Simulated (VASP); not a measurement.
# Mg in VASP: single point with PBE

Aim: the single point of Mg with PBE.

Program: VASP 6.6.1. These are calculated values, not measurements. Logs are shortened: lines on timing, memory, paths and dates and some standing lists are left out, and cuts for length are marked.

**1. The cell of the first run**

The cell holds a sublattice, 7 atoms: a = 6.567 Å, b = 6.567 Å, c = 6.567 Å, α = 60.00°, β = 60.00°, γ = 60.00°.

**2. Single point, PBE**

File INCAR:

```
PREC = Accurate
ENCUT = 520
EDIFF = 1E-6
ISMEAR = 0
SIGMA = 0.1
LREAL = F
LASPH = T
NELM = 120
ALGO = Normal
ISIF = 2
LWAVE = F
LCHARG = F
GGA = PE
NBANDS = 16
GGA_COMPAT = F
```

File KPOINTS:

```
regular mesh
0
Gamma
  6 6 6
```

File POSCAR:

```
Mg
1.0
    0.0000000000      4.6437260000      4.6437260000
    4.6437260000      0.0000000000      4.6437260000
    4.6437260000      4.6437260000      0.0000000000
Mg
7
Direct
    0.5000000000      0.5000000000      0.5000000000
    0.0000000000      0.0000000000      0.5000000000
    0.5000000000      0.0000000000      0.5000000000
    0.0000000000      0.5000000000      0.5000000000
    0.5000000000      0.5000000000      0.0000000000
    0.0000000000      0.5000000000      0.0000000000
    0.5000000000      0.0000000000      0.0000000000
```

Potentials or basis: VASP PAW PBE potentials, release 64 (Mg).

The run is started by

```sh
$ cat potpaw_PBE.64/Mg/POTCAR > POTCAR
$ mpirun -np 1 vasp_std > vasp.out
```

OUTCAR:

```text
PREC = Accurate
   ENCUT = 520
   EDIFF = 1E-6
   ISMEAR = 0
   LREAL = F
   LASPH = T
   NELM = 120
   ISIF = 2
   GGA = PE

 ion  position               nearest neighbor table
   1  0.500  0.500  0.500-   3 3.28   4 3.28   5 3.28   5 3.28   6 3.28   7 3.28   2 3.28   3 3.28
                             7 3.28   2 3.28   4 3.28   6 3.28
   2  0.000  0.000  0.500-   3 3.28   4 3.28   6 3.28   7 3.28   1 3.28   4 3.28   6 3.28   1 3.28
                             3 3.28   7 3.28
   3  0.500  0.000  0.500-   1 3.28   2 3.28   7 3.28   5 3.28   7 3.28   1 3.28   4 3.28   5 3.28
                             2 3.28   4 3.28
   4  0.000  0.500  0.500-   1 3.28   2 3.28   6 3.28   5 3.28   6 3.28   2 3.28   3 3.28   1 3.28
                             3 3.28   5 3.28
   5  0.500  0.500  0.000-   1 3.28   6 3.28   7 3.28   1 3.28   3 3.28   4 3.28   3 3.28   7 3.28
                             4 3.28   6 3.28
   6  0.000  0.500  0.000-   4 3.28   5 3.28   1 3.28   2 3.28   4 3.28   2 3.28   7 3.28   1 3.28
                             5 3.28   7 3.28
   7  0.500  0.000  0.000-   3 3.28   5 3.28   1 3.28   2 3.28   3 3.28   1 3.28   5 3.28   6 3.28
                             2 3.28   6 3.28

  LATTYP: Found a face centered cubic cell.
 ALAT       =     9.2874520000

  Lattice vectors:

 A1 = (   0.0000000000,   4.6437260000,   4.6437260000)
 A2 = (   4.6437260000,   0.0000000000,   4.6437260000)
 A3 = (   4.6437260000,   4.6437260000,   0.0000000000)

Analysis of symmetry for initial positions (statically):
=====================================================================
 Subroutine PRICEL returns:
 Original cell was already a primitive cell.

 Routine SETGRP: Setting up the symmetry group for a
 face centered cubic supercell.

 Subroutine GETGRP returns: Found 48 space group operations
 (whereof 48 operations were pure point group operations)
 out of a pool of 48 trial point group operations.

The static configuration has the point symmetry O_h .

Analysis of symmetry for dynamics (positions and initial velocities):
=====================================================================
 Subroutine PRICEL returns:
 Original cell was already a primitive cell.

 Routine SETGRP: Setting up the symmetry group for a
 face centered cubic supercell.

 Subroutine GETGRP returns: Found 48 space group operations
 (whereof 48 operations were pure point group operations)
 out of a pool of 48 trial point group operations.

The dynamic configuration has the point symmetry O_h .

 Subroutine INISYM returns: Found 48 space group operations
 (whereof 48 operations are pure point group operations),
 and found     1 'primitive' translations

----------------------------------------------------------------------------------------

                                     Primitive cell

  volume of cell :     200.2764

  direct lattice vectors                    reciprocal lattice vectors
     0.000000000  4.643726000  4.643726000    -0.107672158  0.107672158  0.107672158
     4.643726000  0.000000000  4.643726000     0.107672158 -0.107672158  0.107672158
     4.643726000  4.643726000  0.000000000     0.107672158  0.107672158 -0.107672158

  length of vectors
     6.567220289  6.567220289  6.567220289     0.186493648  0.186493648  0.186493648

  position of ions in fractional coordinates (direct lattice)
     0.500000000  0.500000000  0.500000000
     0.000000000  0.000000000  0.500000000
     0.500000000  0.000000000  0.500000000
     0.000000000  0.500000000  0.500000000
     0.500000000  0.500000000  0.000000000
     0.000000000  0.500000000  0.000000000
     0.500000000  0.000000000  0.000000000

  ion indices of the primitive-cell ions
   primitive index   ion index
                 1           1
                 2           2
                 3           3
                 4           4
                 5           5
                 6           6
                 7           7

----------------------------------------------------------------------------------------

 KPOINTS: regular mesh

Automatic generation of k-mesh.
 Grid dimensions read from file:
 generate k-points for:    6    6    6

 Generating k-lattice:

  Cartesian coordinates                     Fractional coordinates (reciprocal lattice)
    -0.017945360  0.017945360  0.017945360     0.166666667  0.000000000  0.000000000
     0.017945360 -0.017945360  0.017945360     0.000000000  0.166666667  0.000000000
     0.017945360  0.017945360 -0.017945360     0.000000000  0.000000000  0.166666667

  Length of vectors
     0.031082275  0.031082275  0.031082275

  Shift w.r.t. Gamma in fractional coordinates (k-lattice)
     0.000000000  0.000000000  0.000000000

 Subroutine IBZKPT returns following result:
 ===========================================

 Found     16 irreducible k-points:

 Following reciprocal coordinates:
            Coordinates               Weight
  0.000000  0.000000  0.000000      1.000000
  0.166667  0.000000  0.000000      8.000000
  0.333333  0.000000  0.000000      8.000000
  0.500000  0.000000  0.000000      4.000000
  0.166667  0.166667  0.000000      6.000000
  0.333333  0.166667  0.000000     24.000000
[... 8 lines left out ...]
 -0.333333  0.333333  0.166667     24.000000
 -0.333333  0.500000  0.166667     12.000000
   k-points           NKPTS =     16   k-points in BZ     NKDIM =     16   number of bands    NBANDS=     16
   number of dos      NEDOS =    301   number of ions     NIONS =      7
   total plane-waves  NPLWV = 125000
   dimension x,y,z NGX =    50 NGY =   50 NGZ =   50
   dimension x,y,z NGXF=   100 NGYF=  100 NGZF=  100
   ions per type =               7
   NGX,Y,Z   is equivalent  to a cutoff of  12.66, 12.66, 12.66 a.u.
   NGXF,Y,Z  is equivalent  to a cutoff of  25.31, 25.31, 25.31 a.u.
 SYSTEM =  unknown system
   PREC   = accura    normal or accurate (medium, high low for compatibility)
   ISTART =      0    job   : 0-new  1-cont  2-samecut
   ICHARG =      2    charge: 1-file 2-atom 10-const
   ISPIN  =      1    spin polarized calculation?
   LNONCOLLINEAR =      F non collinear calculations
   LSORBIT =      F    spin-orbit coupling
   LASPH  =      T    aspherical Exc in radial PAW
   ENCUT  =  520.0 eV  38.22 Ry    6.18 a.u.  12.21 12.21 12.21*2*pi/ulx,y,z
   NELM   =    120;   NELMIN=  2; NELMDL= -5     # of ELM steps
   EDIFF  = 0.1E-05   stopping-criterion for ELM
   LREAL  =      F    real-space projection
   EDIFFG = 0.1E-04   stopping-criterion for IOM
   NSW    =      0    number of steps for IOM
   IBRION =     -1    ionic relax: 0-MD 1-quasi-New 2-CG
   NFREE  =      0    steps in history (QN), initial steepest desc. (CG)
   ISIF   =      2    stress and relaxation
   ISYM   =      2    0-nonsym 1-usesym 2-fastsym
   POTIM  = 0.5000    time-step for ionic-motion
   TEBEG  =    0.0;   TEEND  =   0.0 temperature during run
   PSTRESS=    0.0 pullay stress
   NELECT =      14.0000    total number of electrons
   NUPDOWN=      -1.0000    fix difference up-down
   EMIN   =  10.00;   EMAX   =-10.00  energy-range for DOS
   EFERMI =   0.00;   METHOD = LEGACY
   ISMEAR =     0;   SIGMA  =   0.10  broadening in eV -4-tet -1-fermi 0-gaus
   EFERMI_NEDOS =   21; number of points for ismear=-14 and -15
   IALGO  =     38    algorithm
   IMIX   =      4    mixing-type and parameters
     AMIX     =   0.40;   BMIX     =  1.00
     AMIX_MAG =   1.60;   BMIX_MAG =  1.00
  volume/ion in A,a.u.               =      28.61       193.08
  Fermi-wavevector in a.u.,A,eV,Ry     =   0.674385  1.274402  6.187855  0.454794
  Thomas-Fermi vector in A             =   1.751087
   LORBIT       =      0    0 simple, 1 ext, 2 COOP (PROOUT), +10 PAW based schemes
   GGA     = PE    functional components
   LHFCALC =     F    Hartree Fock is set to
   AEXX    =    0.0000 exact exchange contribution
   IVDW    =     0    specifies the selected vdW correction
   LEPSILON=     F    determine dielectric tensor
   LRPA    =     F    only Hartree local field effects (RPA)
 non-spin polarized calculation
 Gauss-broadening in eV      SIGMA  =   0.10
  energy-cutoff  :      520.00
  volume of cell :      200.28
 maximum number of plane-waves:      5434
 NGX is ok and might be reduce to    50
   NGX = 25   NGY = 25   NGZ = 25

 number of electron      14.0000000 magnetization

 Free energy of the ion-electron system (eV)
  ---------------------------------------------------
  ext. energy  EPLUGINS =         0.00000000
  ---------------------------------------------------
  free energy    TOTEN  =        -9.39632205 eV

  energy without entropy =       -9.36870991  energy(sigma->0) =       -9.38251598

 E-fermi :   1.5920     XC(G=0):  -7.7548

 val. band max:        1.5822472394   @ k =  -0.3333   0.5000   0.1667
 cond. band min:       1.5920226322   @ k =  -0.3333   0.3333   0.0000
 fundamental gap:      0.0097753928
 Fermi energy:         1.5919755594

 k-point     1 :       0.0000    0.0000    0.0000
  band No.  band energies     occupation
      1      -4.6116      2.00000
      2      -0.0347      2.00000
      3       0.4192      2.00000
      4       0.4192      2.00000
      5       0.4192      2.00000
      6       0.4359      2.00000
[... 8 lines left out ...]
     15       3.9345      0.00000
     16       8.0142      0.00000

 k-point     2 :       0.1667    0.0000    0.0000
  band No.  band energies     occupation
      1      -4.4708      2.00000
      2      -1.1011      2.00000
      3      -0.0154      2.00000
      4       0.0134      2.00000
      5       0.0134      2.00000
      6       0.9105      2.00000
[... 8 lines left out ...]
     15       4.5753      0.00000
     16       6.5743      0.00000
[... 235 lines left out ...]
      5       0.4934      2.00000
      6       0.5138      2.00000
[... 8 lines left out ...]
     15       5.7939      0.00000
     16       5.9493      0.00000

 k-point    16 :      -0.3333    0.5000    0.1667
  band No.  band energies     occupation
      1      -2.8611      2.00000
      2      -2.7642      2.00000
      3      -2.2959      2.00000
      4      -1.6193      2.00000
      5      -0.0336      2.00000
      6       0.6085      2.00000
[... 8 lines left out ...]
     15       5.1240      0.00000
     16       5.6965      0.00000

------------------------ aborting loop because EDIFF is reached ----------------------------------------

  FORCE on cell =-STRESS in cart. coord.  units (eV):
  Direction    XX          YY          ZZ          XY          YZ          ZX
  --------------------------------------------------------------------------------------
  -------------------------------------------------------------------------------------
  Total       -3.4457557     -3.4457557     -3.4457557      0.0000000     -0.0000000      0.0000000
  in kB      -27.5654639    -27.5654639    -27.5654639      0.0000000     -0.0000000      0.0000000
  external PRESSURE =     -27.5654639 kB  Pullay stress =       0.0000000 kB

 VOLUME and BASIS-vectors are now :
 -----------------------------------------------------------------------------
  energy-cutoff  :      520.00
  volume of cell :      200.28
      direct lattice vectors                 reciprocal lattice vectors
     0.000000000  4.643726000  4.643726000    -0.107672158  0.107672158  0.107672158
     4.643726000  0.000000000  4.643726000     0.107672158 -0.107672158  0.107672158
     4.643726000  4.643726000  0.000000000     0.107672158  0.107672158 -0.107672158

 POSITION                                       TOTAL-FORCE (eV/Angst)
 -----------------------------------------------------------------------------------
      4.64373      4.64373      4.64373         0.000000     -0.000000      0.000000
      2.32186      2.32186      0.00000        -0.000000      0.000000      0.000000
      2.32186      4.64373      2.32186         0.000000      0.000000      0.000000
      4.64373      2.32186      2.32186        -0.000000     -0.000000      0.000000
      2.32186      2.32186      4.64373         0.000000      0.000000     -0.000000
      2.32186      0.00000      2.32186         0.000000     -0.000000     -0.000000
      0.00000      2.32186      2.32186         0.000000      0.000000      0.000000
 -----------------------------------------------------------------------------------
    total drift:                                0.000000      0.000000     -0.000000

  FREE ENERGIE OF THE ION-ELECTRON SYSTEM (eV)
  ---------------------------------------------------
  free  energy   TOTEN  =        -9.3963220476 eV

  energy  without entropy=       -9.3687099057  energy(sigma->0) =       -9.38251598
```

Run time: 54 s. Hardware: 1 thread of Intel Xeon Platinum 8259CL at 2.50GHz (Skylake/Cascade Lake), shared host; peak memory 0.34 GiB.

What came out:

```yaml
Free_energy: -9.3963 eV
Pressure: -2.8 GPa
Band_gap_on_the_k_mesh: zero (bands 7 and 8 overlap by 2.68 eV)
```
